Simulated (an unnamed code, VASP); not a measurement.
## Two plane-wave programs on SnO2

```
Sn O
1.0
     4.67039    0.00000    0.00000
     0.00000    5.64121    0.00000
     0.00000    0.00000    5.16433
Sn O
4 8
Direct
  0.50000 0.66923 0.75000
  0.00000 0.83077 0.25000
  0.50000 0.33077 0.25000
  0.00000 0.16923 0.75000
  0.73285 0.60237 0.07641
  0.23285 0.89763 0.92359
  0.76715 0.89763 0.57641
  0.26715 0.60237 0.42359
  0.73285 0.39763 0.57641
  0.23285 0.10237 0.42359
  0.76715 0.10237 0.07641
  0.26715 0.39763 0.92359
```

Alike in both runs: task single point; functional LDA; k mesh 6 × 6 × 6; occupations gaussian, width 0.02 eV; no spin polarisation.

|  | VASP | unnamed code |
| --- | --- | --- |
| version | VASP 6.6.1 | unnamed code |
| potentials or method | VASP PAW LDA potentials, release 64 (Sn_d, O) | scalar-relativistic, plane waves, PAW |
| plane-wave cutoff (eV) | 520 | 420 |
| valence electrons in the cell | 104 | 104 |

The unnamed code gave:

- gap on the k mesh at the Fermi level (eV): 1.75
- least direct gap on the mesh (eV): 1.75
- pressure (GPa): 5.0
- traceless stress, the component that is largest in VASP (GPa): -0.01
- rms of the force components (eV/Å): 0.000

What did VASP give for the same quantities?

gap on the k mesh at the Fermi level (eV): 1.79; least direct gap on the mesh (eV): 1.79; pressure (GPa): 6.2; traceless stress, the component that is largest in VASP (GPa): 0.12; rms of the force components (eV/Å): 0.011.

LDA's correlation is that of Perdew and Zunger in VASP and of Perdew and Wang (1992) in the unnamed code. Atom by atom the forces differ by 0.011 eV/Å (rms over components).

How long it took:

|  | VASP | unnamed code |
| --- | --- | --- |
| wall time | not given | 58 s |
| run on | 1 core | 2 threads |
| processor | Intel Xeon 6975P-C (Granite Rapids) | Arm Neoverse V2 |
| launch command | `mpirun -np 1 vasp_std > vasp.out` | `dft run input.yaml --threads 2 --pin off --max-ram 5120MiB --backend cpu --events-out ev --progress --plain --runs-dir out` |

Each run was timed once on a shared host, so it is rough. A time includes anything else that the run computed. The unnamed code was a development build.
